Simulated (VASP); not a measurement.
# C (R-3m) in VASP: a series of runs

C is run at these levels: PBEsol; tasks: single point, relaxation of the atoms.

All numbers are computed with VASP 6.6.1; they aren't measurements. Logs are shortened: lines on timing, memory, paths and dates and some standing lists are left out, and cuts for length are marked.

## (1) The cell of the first run

It takes space group R-3m (No. 166, trigonal). Conventional cell: a = 2.475 Å, b = 2.475 Å, c = 6.166 Å, α = 90.00°, β = 90.00°, γ = 120.00°. C (site symmetry 3m) has 4 C at 1.52 to 1.54 Å within 2.0 Å.

## (2) Single point, PBEsol

The input, INCAR:

```
PREC = Accurate ; ENCUT = 600
EDIFF = 1E-6 ; ISMEAR = 0
SIGMA = 0.01 ; LREAL = F
LASPH = T ; NELM = 120
ALGO = Normal ; ISIF = 2
LWAVE = F ; LCHARG = F
GGA = PS ; NBANDS = 11
GGA_COMPAT = F
```

The input, KPOINTS:

```
Automatic mesh
0
Gamma
  9 9 9
```

The input, POSCAR:

```
C
1.0
    0.0198519884      1.7700320685      1.7700320685
    1.7700320685      0.0198519884      1.7700320685
    1.7700320685      1.7700320685      0.0198519884
C
2
Direct
    0.0001920955      0.0001920955      0.0001920955
    0.2498079045      0.2498079045      0.2498079045
```

Potentials or basis: VASP PAW PBE potentials, release 64 (C).

Started as:

```sh
cat potpaw_PBE.64/C/POTCAR > POTCAR
mpirun -np 1 vasp_std > vasp.out
```

OUTCAR:

```text
PREC = Accurate
   ENCUT = 600
   EDIFF = 1E-6
   ISMEAR = 0
   LREAL = F
   LASPH = T
   NELM = 120
   ISIF = 2
   GGA = PS

 ion  position               nearest neighbor table
   1  0.000  0.000  0.000-   2 1.52   2 1.52   2 1.52   2 1.54
   2  0.250  0.250  0.250-   1 1.52   1 1.52   1 1.52   1 1.54

  LATTYP: Found a trigonal (rhomboedric) cell.
 ALAT       =     2.5032820753
 COS(alpha) =     0.5111834586

  Lattice vectors:

 A1 = (   0.0198519884,   1.7700320685,   1.7700320685)
 A2 = (   1.7700320685,   0.0198519884,   1.7700320685)
 A3 = (   1.7700320685,   1.7700320685,   0.0198519884)

Analysis of symmetry for initial positions (statically):
=====================================================================
 Subroutine PRICEL returns:
 Original cell was already a primitive cell.

 Routine SETGRP: Setting up the symmetry group for a
 trigonal (rhombohedral) supercell.

 Subroutine GETGRP returns: Found 12 space group operations
 (whereof  6 operations were pure point group operations)
 out of a pool of 12 trial point group operations.

The static configuration has the point symmetry C_3v.
 The point group associated with its full space group is D_3d.

Analysis of symmetry for dynamics (positions and initial velocities):
=====================================================================
 Subroutine PRICEL returns:
 Original cell was already a primitive cell.

 Routine SETGRP: Setting up the symmetry group for a
 trigonal (rhombohedral) supercell.

 Subroutine GETGRP returns: Found 12 space group operations
 (whereof  6 operations were pure point group operations)
 out of a pool of 12 trial point group operations.

The dynamic configuration has the point symmetry C_3v.
 The point group associated with its full space group is D_3d.

 Subroutine INISYM returns: Found 12 space group operations
 (whereof  6 operations are pure point group operations),
 and found     1 'primitive' translations

----------------------------------------------------------------------------------------

                                     Primitive cell

  volume of cell :      10.9045

  direct lattice vectors                    reciprocal lattice vectors
     0.019851988  1.770032068  1.770032068    -0.287278019  0.284091757  0.284091757
     1.770032068  0.019851988  1.770032068     0.284091757 -0.287278019  0.284091757
     1.770032068  1.770032068  0.019851988     0.284091757  0.284091757 -0.287278019

  length of vectors
     2.503282075  2.503282075  2.503282075     0.493907798  0.493907798  0.493907798

  position of ions in fractional coordinates (direct lattice)
     0.000192095  0.000192095  0.000192095
     0.249807905  0.249807905  0.249807905

  ion indices of the primitive-cell ions
   primitive index   ion index
                 1           1
                 2           2

----------------------------------------------------------------------------------------

 KPOINTS: Automatic mesh

Automatic generation of k-mesh.
 Grid dimensions read from file:
 generate k-points for:    9    9    9

 Generating k-lattice:

  Cartesian coordinates                     Fractional coordinates (reciprocal lattice)
    -0.031919780  0.031565751  0.031565751     0.111111111  0.000000000 -0.000000000
     0.031565751 -0.031919780  0.031565751     0.000000000  0.111111111 -0.000000000
     0.031565751  0.031565751 -0.031919780     0.000000000  0.000000000  0.111111111

  Length of vectors
     0.054878644  0.054878644  0.054878644

  Shift w.r.t. Gamma in fractional coordinates (k-lattice)
     0.000000000  0.000000000  0.000000000

 Subroutine IBZKPT returns following result:
 ===========================================

 Found     85 irreducible k-points:

 Following reciprocal coordinates:
            Coordinates               Weight
  0.000000  0.000000  0.000000      1.000000
  0.111111 -0.000000 -0.000000      6.000000
  0.222222 -0.000000 -0.000000      6.000000
  0.333333  0.000000 -0.000000      6.000000
  0.444444 -0.000000 -0.000000      6.000000
  0.111111  0.111111 -0.000000      6.000000
[... 16 lines left out ...]
 -0.333333  0.333333  0.000000      6.000000
  0.444444  0.444444 -0.000000      6.000000
 [... further k-points ...]
   k-points           NKPTS =     85   k-points in BZ     NKDIM =     85   number of bands    NBANDS=     11
   number of dos      NEDOS =    301   number of ions     NIONS =      2
   total plane-waves  NPLWV =   8000
   dimension x,y,z NGX =    20 NGY =   20 NGZ =   20
   dimension x,y,z NGXF=    40 NGYF=   40 NGZF=   40
   ions per type =               2
   NGX,Y,Z   is equivalent  to a cutoff of  13.28, 13.28, 13.28 a.u.
   NGXF,Y,Z  is equivalent  to a cutoff of  26.56, 26.56, 26.56 a.u.
 SYSTEM =  unknown system
   PREC   = accura    normal or accurate (medium, high low for compatibility)
   ISTART =      0    job   : 0-new  1-cont  2-samecut
   ICHARG =      2    charge: 1-file 2-atom 10-const
[... 35 lines left out ...]
   LEPSILON=     F    determine dielectric tensor
   LRPA    =     F    only Hartree local field effects (RPA)
 non-spin polarized calculation
 Gauss-broadening in eV      SIGMA  =   0.01
  energy-cutoff  :      600.00
  volume of cell :       10.90
 maximum number of plane-waves:       372
   NGX =  9   NGY =  9   NGZ =  9

 number of electron       7.9999999 magnetization

 Free energy of the ion-electron system (eV)
  ---------------------------------------------------
  ext. energy  EPLUGINS =         0.00000000
  ---------------------------------------------------
  free energy    TOTEN  =       -19.23056971 eV

  energy without entropy =      -19.23056971  energy(sigma->0) =      -19.23056971

 E-fermi :  10.4169     XC(G=0): -13.6285

 val. band max:       10.3162819605   @ k =   0.0000   0.0000   0.0000
 cond. band min:      14.4063976966   @ k =   0.3333   0.3333   0.0000
 fundamental gap:      4.0901157362
 Fermi energy:        10.4169330098

 k-point     1 :       0.0000    0.0000    0.0000
  band No.  band energies     occupation
      1     -11.7728      2.00000
      2      10.2269      2.00000
      3      10.3163      2.00000
      4      10.3163      2.00000
      5      15.6018      0.00000
      6      16.0957      0.00000
      7      16.0957      0.00000
      8      24.5895      0.00000
      9      29.7714      0.00000
     10      37.2045      0.00000
     11      37.2045      0.00000

 k-point     2 :       0.1111   -0.0000   -0.0000
  band No.  band energies     occupation
      1     -11.4183      2.00000
      2       8.2708      2.00000
      3       9.6597      2.00000
      4       9.7391      2.00000
      5      16.3957      0.00000
      6      16.8395      0.00000
      7      17.1735      0.00000
      8      24.8106      0.00000
      9      30.3250      0.00000
     10      34.0627      0.00000
     11      34.3106      0.00000

 k-point     3 :       0.2222   -0.0000   -0.0000
  band No.  band energies     occupation
      1     -10.3616      2.00000
      2       4.5224      2.00000
      3       8.6326      2.00000
      4       8.6889      2.00000
      5      17.7142      0.00000
      6      18.1176      0.00000
      7      18.4939      0.00000
      8      25.3679      0.00000
      9      31.0961      0.00000
     10      32.5918      0.00000
     11      32.9797      0.00000

 k-point     4 :       0.3333    0.0000   -0.0000
  band No.  band energies     occupation
      1      -8.6325      2.00000
      2       0.6608      2.00000
      3       7.8078      2.00000
      4       7.8317      2.00000
      5      18.4507      0.00000
      6      18.8213      0.00000
      7      19.2389      0.00000
      8      25.8958      0.00000
      9      31.4832      0.00000
     10      33.4603      0.00000
     11      33.9988      0.00000
[... 239 lines left out ...]
 k-point    22 :      -0.4444    0.3333    0.0000
  band No.  band energies     occupation
      1      -3.8568      2.00000
      2      -1.0830      2.00000
      3       1.3414      2.00000
      4       4.4823      2.00000
      5      15.5994      0.00000
      6      20.6199      0.00000
      7      25.0784      0.00000
      8      26.1180      0.00000
      9      30.4787      0.00000
     10      34.8736      0.00000
     11      37.5841      0.00000

 k-point    23 :      -0.3333    0.3333    0.0000
  band No.  band energies     occupation
      1      -3.9444      2.00000
      2      -0.9504      2.00000
      3       0.4653      2.00000
      4       5.3026      2.00000
      5      16.4286      0.00000
      6      23.4728      0.00000
      7      24.5402      0.00000
      8      25.8176      0.00000
      9      27.3496      0.00000
     10      34.0583      0.00000
     11      35.7271      0.00000

 k-point    24 :       0.4444    0.4444   -0.0000
  band No.  band energies     occupation
      1      -4.5542      2.00000
      2      -0.8836      2.00000
      3       3.7010      2.00000
      4       3.9483      2.00000
      5      14.5195      0.00000
      6      15.7001      0.00000
      7      27.2631      0.00000
      8      27.2794      0.00000
      9      33.6874      0.00000
     10      34.3390      0.00000
     11      43.5475      0.00000

 [... further k-points ...]
[... 5 lines left out ...]
  --------------------------------------------------------------------------------------
  -------------------------------------------------------------------------------------
  Total        0.9690055      0.9690055      0.9690055     -0.4677779     -0.4677779     -0.4677779
  in kB      142.3742970    142.3742970    142.3742970    -68.7297949    -68.7297949    -68.7297949
  external PRESSURE =     142.3742970 kB  Pullay stress =       0.0000000 kB

 VOLUME and BASIS-vectors are now :
 -----------------------------------------------------------------------------
  energy-cutoff  :      600.00
  volume of cell :       10.90
      direct lattice vectors                 reciprocal lattice vectors
     0.019851988  1.770032068  1.770032068    -0.287278019  0.284091757  0.284091757
     1.770032068  0.019851988  1.770032068     0.284091757 -0.287278019  0.284091757
     1.770032068  1.770032068  0.019851988     0.284091757  0.284091757 -0.287278019

 POSITION                                       TOTAL-FORCE (eV/Angst)
 -----------------------------------------------------------------------------------
      0.00068      0.00068      0.00068         0.002427      0.002427      0.002427
      0.88930      0.88930      0.88930        -0.002427     -0.002427     -0.002427
 -----------------------------------------------------------------------------------
    total drift:                                0.000000      0.000000      0.000000

  FREE ENERGIE OF THE ION-ELECTRON SYSTEM (eV)
  ---------------------------------------------------
  free  energy   TOTEN  =       -19.2305697077 eV

  energy  without entropy=      -19.2305697077  energy(sigma->0) =      -19.23056971
```

Run time: 15 s. Hardware: 1 thread of Intel Xeon 8259CL, shared host; peak memory 0.12 GiB.

What came out:

* Free energy: -19.2306 eV
* Pressure: 14.2 GPa
* Largest force: 0.004 eV/Å
* Band gap on the k mesh: 4.09 eV (least direct gap 5.29 eV)

Forces on the atoms (eV/Å):
```
C    0.002  0.002  0.002
C   -0.002 -0.002 -0.002
```

Caveat: the cell stands under pressure; the PAW data sets were made with another functional, which shifts forces and pressure a little. A k mesh can miss the band edges.

## (3) Single point, PBEsol

The input, INCAR:

```
SYSTEM = C
PREC = Accurate
ENCUT = 600
EDIFF = 1E-6
ISMEAR = 0
SIGMA = 0.01
LREAL = .FALSE.
LASPH = .TRUE.
NELM = 120
ALGO = Normal
ISIF = 2
LWAVE = .FALSE.
LCHARG = .TRUE.
GGA = PS
LELF = .TRUE.
LVHAR = .TRUE.
NBANDS = 11
GGA_COMPAT = .FALSE.
```

The input, KPOINTS:

```
regular mesh
0
G
  9 9 9
  0 0 0
```

POSCAR is that of step 2.

Potentials or basis: VASP PAW PBE potentials, release 64 (C).

Started as:

```sh
cat potpaw_PBE.64/C/POTCAR > POTCAR
mpirun -np 1 vasp_std > vasp.out
```

It took 17 s on 1 thread of Intel Xeon 8259CL, shared host; peak memory 0.12 GiB.

Results (log left out):

```
Free energy            : -19.2306 eV
Pressure               : 14.2 GPa
Largest force          : 0.004 eV/Å
Band gap on the k mesh : 4.09 eV (least direct gap 5.29 eV)
```

Forces on the atoms (eV/Å):
```
C    0.002  0.002  0.002
C   -0.002 -0.002 -0.002
```

Stress tensor (GPa, compression positive):
```
14.24 -6.87 -6.87
-6.87 14.24 -6.87
-6.87 -6.87 14.24
```

Levels at points of the mesh, in eV from the valence-band top:
```csv
k point,band 1,band 2,band 3,band 4,band 5,band 6,band 7,band 8,band 9
"(0.00, 0.00, 0.00)",-22.09,-0.09,0.00,0.00,5.29,5.78,5.78,14.27,19.46
```

Caveat: the cell stands under pressure; the PAW data sets were made with another functional, which shifts forces and pressure a little. A k mesh can miss the band edges.

## (4) Single point, PBEsol (strained cell)

The input, INCAR:

```
PREC = Accurate ; ENCUT = 600
EDIFF = 1E-6 ; ISMEAR = 0
SIGMA = 0.02 ; LREAL = F
LASPH = T ; NELM = 120
ALGO = Normal ; ISIF = 2
LWAVE = F ; LCHARG = F
GGA = PS ; NBANDS = 11
GGA_COMPAT = F
```

The input, KPOINTS:

```
regular mesh
0
Gamma
  9 9 9
```

The input, POSCAR:

```
C
1.0
    0.0284293211      1.7786094012      1.7786094012
    1.7786094012      0.0284293211      1.7786094012
    1.7786094012      1.7786094012      0.0284293211
C
2
Direct
    0.0002280517      0.0002280517      0.0002280517
    0.2497719483      0.2497719483      0.2497719483
```

Started as:

```sh
cat potpaw_PBE.64/C/POTCAR > POTCAR
mpirun -np 1 vasp_std > vasp.out
```

It took 17 s on 1 thread of Intel Xeon 8259CL, shared host; peak memory 0.12 GiB.

It converged, with:

```yaml
Free_energy: -19.2290 eV
Pressure: 10.8 GPa
Largest_force: 0.009 eV/Å
Band_gap_on_the_k_mesh: 4.06 eV (least direct gap 5.10 eV)
```

Forces on the atoms (eV/Å):
```
C    0.005  0.005  0.005
C   -0.005 -0.005 -0.005
```

Stress tensor (GPa, compression positive):
```
10.81 -9.63 -9.63
-9.63 10.81 -9.63
-9.63 -9.63 10.81
```

Levels at points of the mesh, in eV from the valence-band top:
```csv
k point,band 2,band 3,band 4,band 5,band 6,band 7
"(0.00, 0.00, 0.00)",-0.12,0.00,0.00,5.10,5.82,5.82
```

Caveat: the cell differs from its parent crystal (strained cell); the cell stands under pressure; the PAW data sets were made with another functional, which shifts forces and pressure a little.

## (5) Relaxation of the atoms, PBEsol (strained cell)

The input, INCAR:

```
SYSTEM = C
ALGO     = Normal         ! electronic algorithm
EDIFF    = 1E-7           ! SCF threshold, eV
EDIFFG   = -0.002         ! ionic threshold
ENCUT    = 520            ! plane-wave cutoff, eV
GGA      = PS             ! functional
GGA_COMPAT= .FALSE.      
IBRION   = 2              ! ionic algorithm
ISIF     = 2              ! what is computed and relaxed
ISMEAR   = 0              ! smearing method
LASPH    = .TRUE.         ! aspherical terms in the spheres
LCHARG   = .FALSE.        ! write CHGCAR
LREAL    = .FALSE.        ! projectors in reciprocal space
LWAVE    = .FALSE.        ! write WAVECAR
NELM     = 120            ! most SCF steps
NELMIN   = 4            
NSW      = 60             ! ionic steps
PREC     = Accurate       ! precision mode
SIGMA    = 0.02           ! smearing width, eV
```

The input, KPOINTS:

```
k-points
0
G
  9 9 9
  0 0 0
```

The input, POSCAR:

```
C
1.0
   -0.0071073303      1.7430727498      1.7430727498
    1.7430727498     -0.0071073303      1.7430727498
    1.7430727498      1.7430727498     -0.0071073303
C
2
Direct
    0.0002280517      0.0002280517      0.0002280517
    0.2497719483      0.2497719483      0.2497719483
```

Started as:

```sh
cat potpaw_PBE.64/C/POTCAR > POTCAR
mpirun -np 1 vasp_std > vasp.out
```

Run time: 21 s. Hardware: 1 thread of Intel Xeon 8259CL, shared host; peak memory 0.11 GiB.

It converged, with:

* Free energy: -19.2001 eV
* Energy gained by relaxing: 0.2 meV/atom
* Ionic steps: 3
* Pressure after relaxing: 26.9 GPa
* Band gap on the k mesh: 4.16 eV (least direct gap 5.63 eV)

Stress tensor (GPa, compression positive):
```
26.88  2.62  2.62
 2.62 26.88  2.62
 2.62  2.62 26.88
```

Step by step:
| step | energy change (eV) | largest force (eV/Å) | pressure (GPa) |
| --- | --- | --- | --- |
| 1 | 0.0000 | 0.1711 | 26.91 |
| 2 | 0.0029 | 0.5199 | 26.88 |
| 3 | -0.0003 | 0.0001 | 26.88 |

Final structure:
```
CELL_PARAMETERS angstrom
-0.00711 1.74307 1.74307
1.74307 -0.00711 1.74307
1.74307 1.74307 -0.00711
ATOMIC_POSITIONS crystal
C 0.99990 0.99990 0.99990
C 0.25010 0.25010 0.25010
```

Levels at points of the mesh, in eV from the valence-band top:
```
           k point  band 1  band 2  band 3  band 4  band 5  band 6  band 7  band 8
(0.00, 0.00, 0.00)  -22.41   -0.04   -0.04    0.00    5.63    5.63    5.80   14.80
```

Caveat: the cell differs from its parent crystal (strained cell); the PAW data sets were made with another functional, which shifts forces and pressure a little. A k mesh can miss the band edges.

## (6) Relaxation of the atoms, PBEsol (strained cell)

The input, INCAR:

```
SYSTEM = C
  ALGO = Normal
  EDIFF = 1E-7
  EDIFFG = -0.002
  ENCUT = 520
  GGA = PS
  GGA_COMPAT = .False.
  IBRION = 2
  ISIF = 2
  ISMEAR = 0
  LASPH = .True.
  LCHARG = .False.
  LREAL = .False.
  LWAVE = .False.
  NELM = 120
  NELMIN = 4
  NSW = 60
  PREC = Accurate
  SIGMA = 0.02
```

The input, KPOINTS:

```
k-points
0
Gamma
  9 9 9
  0 0 0
```

The input, POSCAR:

```
C
1.0
    0.0204537212      1.7706338013      1.7706338013
    1.7706338013      0.0204537212      1.7706338013
    1.7706338013      1.7706338013      0.0204537212
C
2
Direct
   -0.0000972440     -0.0000972440     -0.0000972440
    0.2500972440      0.2500972440      0.2500972440
```

Potentials or basis: VASP PAW PBE potentials, release 64 (C).

Started as:

```sh
cat potpaw_PBE.64/C/POTCAR > POTCAR
mpirun -np 1 vasp_std > vasp.out
```

It took 26 s on 1 thread of Intel Xeon 8259CL, shared host; peak memory 0.12 GiB.

Results (log left out):

- Free energy: -19.2257 eV
- Energy gained by relaxing: 0.1 meV/atom
- Ionic steps: 3
- Pressure after relaxing: 14.7 GPa
- Band gap on the k mesh: 4.09 eV (least direct gap 5.27 eV)

Stress tensor (GPa, compression positive):
```
14.69 -7.07 -7.07
-7.07 14.69 -7.07
-7.07 -7.07 14.69
```

The path:
```csv
step,energy change (eV),largest force (eV/Å),pressure (GPa)
1,0.0000,0.1420,14.75
2,0.0017,0.3894,14.58
3,-0.0003,0.0000,14.69
```

Final structure:
```cif
data_structure
_symmetry_space_group_name_H-M 'P 1'
_symmetry_Int_Tables_number 1
_cell_length_a 2.5041
_cell_length_b 2.5041
_cell_length_c 2.5041
_cell_angle_alpha 59.235
_cell_angle_beta 59.235
_cell_angle_gamma 59.235
_cell_volume 10.91
loop_
_atom_site_label
_atom_site_type_symbol
_atom_site_fract_x
_atom_site_fract_y
_atom_site_fract_z
_atom_site_occupancy
C1 C 0.00020 0.00020 0.00020 1
C2 C 0.24979 0.24979 0.24979 1
```

Levels at points of the mesh, in eV from the valence-band top:
```
           k point  band 2  band 3  band 4  band 5  band 6  band 7
(0.00, 0.00, 0.00)   -0.09    0.00    0.00    5.27    5.78    5.78
```

Caveat: the cell differs from its parent crystal (strained cell); the PAW data sets were made with another functional, which shifts forces and pressure a little. A k mesh can miss the band edges.

## (7) The runs side by side

```tsv
task	cell	cutoff (eV)	smearing	gap on the mesh (eV)	pressure (GPa)
single point	a = 2.503 Å, angles 59.3°, 2 atoms, atomic positions A	600	gaussian 0.01 eV	4.09	14.2
single point	a = 2.515 Å, angles 58.9°, 2 atoms, atomic positions A	600	gaussian 0.02 eV	4.06	10.8
relaxation of the atoms	atoms relaxed from a = 2.465 Å, angles 60.3°, 2 atoms, atomic positions A	520	gaussian 0.02 eV	4.16	26.9
relaxation of the atoms	atoms relaxed from a = 2.504 Å, angles 59.2°, 2 atoms, atomic positions B	520	gaussian 0.02 eV	4.09	14.7
```

Alike in all rows: level PBEsol; potentials or basis VASP PAW PBE potentials, release 64 (C); no spin polarisation; k mesh 9 × 9 × 9.

Caveats: the PAW data sets were made with another functional, which shifts forces and pressure a little; the cell stands under pressure (at least some runs).

Total energies depend on the potentials used, so only differences within one code and one set of settings carry meaning.
